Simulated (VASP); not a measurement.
Ni:

```
CELL_PARAMETERS angstrom
2.44802 0.00000 0.00000
-1.22401 2.12005 0.00000
0.00000 0.00000 4.07281
ATOMIC_POSITIONS crystal
Ni 0.33333 0.66667 0.25000
Ni 0.66667 0.33333 0.75000
```

This isn't the form of Ni at room conditions, which is fcc.

```yaml
Program: VASP 6.6.1
Task: relaxation of cell and atoms
Functional: PBEsol
Dispersion: D3(BJ)
Potentials_or_basis: VASP PAW PBE potentials, release 64 (Ni)
Cutoff: 600 eV
k_mesh: 15 × 15 × 8
Occupations: fermi-dirac, width 0.15 eV
Spin: collinear spin, ferromagnetic start
Starting_moments: "[2.0, 2.0] μB"
```

At the start: pressure -9.1 GPa; volume 10.57 Å³/atom.

Problem. Where does the relaxation end?

Solution. Over 5 steps the energy falls by 14.4 meV/atom and the volume is 10.14 Å³/atom (-4.1 %); space group P6_3/mmc (No. 194, to 0.1 Å) before and after; moment 1.12 μB per cell.

The path:
| step | energy change (eV) | largest force (eV/Å) | pressure (GPa) | volume (Å³) |
| --- | --- | --- | --- | --- |
| 1 | 0.0000 | 0.0000 | -9.07 | 21.14 |
| 2 | 0.0049 | 0.0000 | 12.42 | 19.36 |
| 3 | -0.0276 | 0.0000 | 0.26 | 20.25 |
| 4 | -0.0287 | 0.0000 | 0.00 | 20.27 |
| 5 | -0.0288 | 0.0000 | -0.06 | 20.27 |

Final structure:
```xyz
2
Lattice="2.4274 0.0000 0.0000 -1.2137 2.1022 0.0000 0.0000 0.0000 3.9727" Properties=species:S:1:pos:R:3 pbc="T T T"
Ni    0.0000    1.4015    0.9932
Ni    1.2137    0.7007    2.9795
```

Caveat: the PAW data sets were made with another functional, which shifts forces and pressure a little.

Cost: the PBEsol+D3(BJ) cell relaxation behind this (2 atoms in its input) needed 3 min of wall time on one MPI rank of Intel Xeon 6975P-C (Granite Rapids). The command was `mpirun -np 1 vasp_std > vasp.out`. The host was shared with other jobs, which can slow a run.
